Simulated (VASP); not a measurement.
Crystal: ZnNi.

```
CELL_PARAMETERS angstrom
2.90830 0.00000 0.00000
0.00000 2.90830 0.00000
0.00000 0.00000 2.90830
ATOMIC_POSITIONS crystal
Zn 0.50000 0.50000 0.50000
Ni 0.00000 0.00000 0.00000
```

* Program: VASP 6.6.1
* Task: relaxation of cell and atoms
* Functional: LDA
* Potentials or basis: VASP PAW LDA potentials, release 64 (Zn, Ni)
* Cutoff: 600 eV
* k mesh: 8 × 8 × 8
* Occupations: gaussian, width 0.1 eV
* Spin: no spin polarisation

At the start: pressure -15.2 GPa; volume 12.30 Å³/atom.

Task: Where does the relaxation end?

Result: Over 3 steps the energy falls by 62.2 meV/atom and the volume is 11.12 Å³/atom (-9.6 %); space group Pm-3m (No. 221, to 0.1 Å) before and after.

Step by step:
```csv
step,energy change (eV),largest force (eV/Å),pressure (GPa),volume (Å³)
1,0.0000,0.0000,-15.17,24.60
2,-0.0521,0.0000,16.24,20.68
3,-0.1244,0.0000,-0.18,22.23
```

Final structure:
```
CELL_PARAMETERS angstrom
2.81196 0.00000 0.00000
0.00000 2.81196 0.00000
0.00000 0.00000 2.81196
ATOMIC_POSITIONS crystal
Zn 0.50000 0.50000 0.50000
Ni 0.00000 0.00000 0.00000
```

Time and hardware: the LDA cell relaxation behind this (2 atoms in its input) needed 27 s on one MPI rank of Intel Xeon (Emerald Rapids). The command was `mpirun -np 1 vasp_std > vasp.out`. The host was shared with other jobs, which can slow a run.
